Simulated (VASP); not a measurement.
Here is a VASP 6.6.1 calculation.

Contents of INCAR:

```
PREC     = Accurate       # precision mode
ENCUT    = 520            # plane-wave cutoff, eV
EDIFF    = 1E-6           # SCF threshold, eV
ISMEAR   = 0              # smearing method
SIGMA    = 0.02           # smearing width, eV
LREAL    = Auto         
LASPH    = True           # aspherical terms in the spheres
NELM     = 60             # most SCF steps
ALGO     = Normal         # electronic algorithm
ISIF     = 2              # what is computed and relaxed
LWAVE    = False          # write WAVECAR
LCHARG   = False          # write CHGCAR
GGA      = PE             # functional
NBANDS   = 52             # bands
```

Contents of KPOINTS:

```
regular mesh
0
Gamma
  2 2 2
```

File POSCAR:

```
TiSi16
1.0
    0.0000000000      5.4300000000      5.4300000000
    5.4300000000      0.0000000000      5.4300000000
    5.4300000000      5.4300000000      0.0000000000
Si Ti
16 1
Direct
   -0.0008822284      0.0042916206      0.0042549724
    0.1217862799      0.1281722836      0.1281641805
   -0.0001250460      0.0003710866      0.4988500921
    0.1221421731      0.1182232044      0.6325469613
   -0.0001065378      0.4988621547      0.0003089319
    0.1222644567      0.6325580110      0.1180815838
   -0.0093579190      0.5015174033      0.5014820442
    0.1225378453      0.6269656538      0.6268908840
    0.4924593923      0.0035993554      0.0035367403
    0.6256864641      0.1241466851      0.1238892265
    0.5021992634     -0.0158397790      0.5090780847
    0.6262489871      0.1189581952      0.6310379374
    0.5023034991      0.5091858195     -0.0161966851
    0.6262495396      0.6310791897      0.1188047882
    0.5049953039      0.5017781768      0.5017755985
    0.6290042357      0.6210340700      0.6205885820
    0.3762826888      0.3730670350      0.3728397790
```

Potentials or basis: VASP PAW PBE potentials, release 64 (Si, Ti_sv).

Run with:

```sh
$ cat potpaw_PBE.64/Si/POTCAR potpaw_PBE.64/Ti_sv/POTCAR > POTCAR
$ mpirun -np 1 vasp_std > vasp.out
```

Question: Predict the largest force.

Answer: 0.010 eV/Å.

Question: Predict the band gap on the k mesh.

Answer: Zero (bands 38 and 39 overlap by 0.39 eV).

Stress tensor (GPa, compression positive):
```
 4.15 -0.04 -0.04
-0.04  3.93 -0.13
-0.04 -0.13  3.93
```

Caveat: the k points lie up to 0.50 Å⁻¹ apart.

Time and hardware: the PBE single point behind this (17 atoms in its input) needed 2.6 min (wall time) on one MPI rank of Intel Xeon Platinum 8488C (Sapphire Rapids). The host was shared with other jobs, which can slow a run.
